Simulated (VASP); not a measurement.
Write the native input for VASP 6.6.1 that does the following.

- Task: relaxation of cell and atoms
- Functional: PBE
- Potentials or basis: VASP PAW PBE potentials, release 64 (Fe)
- Cutoff: 600 eV
- k mesh: 6 × 6 × 4
- Occupations: fermi-dirac, width 0.1 eV
- Spin: no spin polarisation
- Dipole correction: no
- Further INCAR settings: ALGO = Normal; EDIFF = 1e-07; IBRION = 2; EDIFFG = -0.01; NSW = 80; ISIF = 3

The structure of Fe lies in POSCAR:

```
Fe
1.0
    1.2145872455     -2.1037268194      0.0000000000
    1.2145872455      2.1037268194      0.0000000000
    0.0000000000      0.0000000000      3.7595899157
Fe
2
Direct
    0.3333333333      0.6666666667      0.2500000000
    0.6666666667      0.3333333333      0.7500000000
```

One way to write it, as run:

INCAR

```
SYSTEM = Fe
ALGO     = Normal         ! electronic algorithm
EDIFF    = 1E-7           ! SCF threshold, eV
EDIFFG   = -0.01          ! ionic threshold
ENCUT    = 600            ! plane-wave cutoff, eV
GGA      = PE             ! functional
GGA_COMPAT= .False.      
IBRION   = 2              ! ionic algorithm
ISIF     = 3              ! what is computed and relaxed
ISMEAR   = -1             ! smearing method
LASPH    = .True.         ! aspherical terms in the spheres
LCHARG   = .False.        ! write CHGCAR
LREAL    = .False.        ! projectors in reciprocal space
LWAVE    = .False.        ! write WAVECAR
NELM     = 120            ! most SCF steps
NELMIN   = 4            
NSW      = 80             ! ionic steps
PREC     = Accurate       ! precision mode
SIGMA    = 0.1            ! smearing width, eV
```

KPOINTS

```
k-points
0
Gamma
  6 6 4
  0 0 0
```

Potentials or basis: VASP PAW PBE potentials, release 64 (Fe).

The run is started by

```bash
$ cat potpaw_PBE.64/Fe/POTCAR > POTCAR
$ mpirun -np 1 vasp_std > vasp.out
```

Results of the run:

The relaxed volume is 10.21 Å³/atom, the relaxed cell is a = 2.467 Å, b = 2.467 Å, c = 3.877 Å, α = 90.00°, β = 90.00°, γ = 120.00° and the space group after relaxing (to 0.05 Å) is P6_3/mmc (No. 194). The energy gained by relaxing is 38.8 meV/atom and the ionic steps are 9. The pressure after relaxing is 0.0 GPa and the band gap on the k mesh is zero (band 8 reaches 7.69 eV, above the bottom of band 9 at 6.03 eV).

Caveat: the k points lie up to 0.49 Å⁻¹ apart in the final cell; the run has no spin polarisation.

Wall time 29 s on 1 thread of Intel(R) Xeon(R) Platinum 8488C (Sapphire Rapids) (shared host), peak memory 0.13 GiB.
